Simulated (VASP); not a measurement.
Wanted: the native input for a VASP 6.6.1 run.

| Item | Value |
| --- | --- |
| Task | single point |
| Functional | PBEsol |
| Potentials or basis | VASP PAW PBE potentials, release 64 (Zn, S, H) |
| Cutoff | 400 eV |
| k mesh | 1 × 1 × 14 |
| Occupations | gaussian, width 0.05 eV |
| Spin | no spin polarisation |
| Dipole correction | no |
| Further INCAR settings | ALGO = Normal; EDIFF = 1e-06; NBANDS = 38 |

The structure of Zn3H2S3 lies in POSCAR:

```
Zn3H2S3
1.0
   19.6000000000      0.0000000000      0.0000000000
    0.0000000000      9.3000000000      0.0000000000
    0.0000000000      0.0000000000      3.7050430403
Zn S H
3 3 2
Direct
    0.4134960120      0.4949863737      0.0000000000
    0.5044625951      0.3469530350      0.5000000000
    0.6321389383      0.5521189383      1.0000000000
    0.3827525578      0.6282461736      0.5000000000
    0.4494603370      0.2667162905      0.0000000000
    0.5619289142      0.5506206621      0.5000000000
    0.7100289608      0.5652474221      1.0000000000
    0.3151194549      0.5951322880      0.5000000000
```

The input as run:

INCAR

```
SYSTEM = Zn3H2S3
  PREC = Accurate
  ENCUT = 400
  EDIFF = 1E-6
  ISMEAR = 0
  SIGMA = 0.05
  LREAL = .FALSE.
  LASPH = .TRUE.
  NELM = 120
  ALGO = Normal
  ISIF = 2
  LWAVE = .FALSE.
  LCHARG = .FALSE.
  GGA = PS
  NBANDS = 38
  GGA_COMPAT = .FALSE.
```

KPOINTS

```
Automatic mesh
0
G
  1 1 14
  0 0 0
```

Potentials or basis: VASP PAW PBE potentials, release 64 (Zn, S, H).

The run is started by

```bash
$ cat potpaw_PBE.64/Zn/POTCAR potpaw_PBE.64/S/POTCAR potpaw_PBE.64/H/POTCAR > POTCAR
$ mpirun -np 1 vasp_std > vasp.out
```

Results of the run:

* Largest force: 0.047 eV/Å
* Band gap on the k mesh: 2.71 eV

Caveat: the PAW data sets were made with another functional, which shifts forces and pressure a little.

It took 3.6 min on 1 thread of Intel(R) Xeon(R) Processor (Emerald Rapids), with other jobs on the host, peak memory 0.53 GiB.
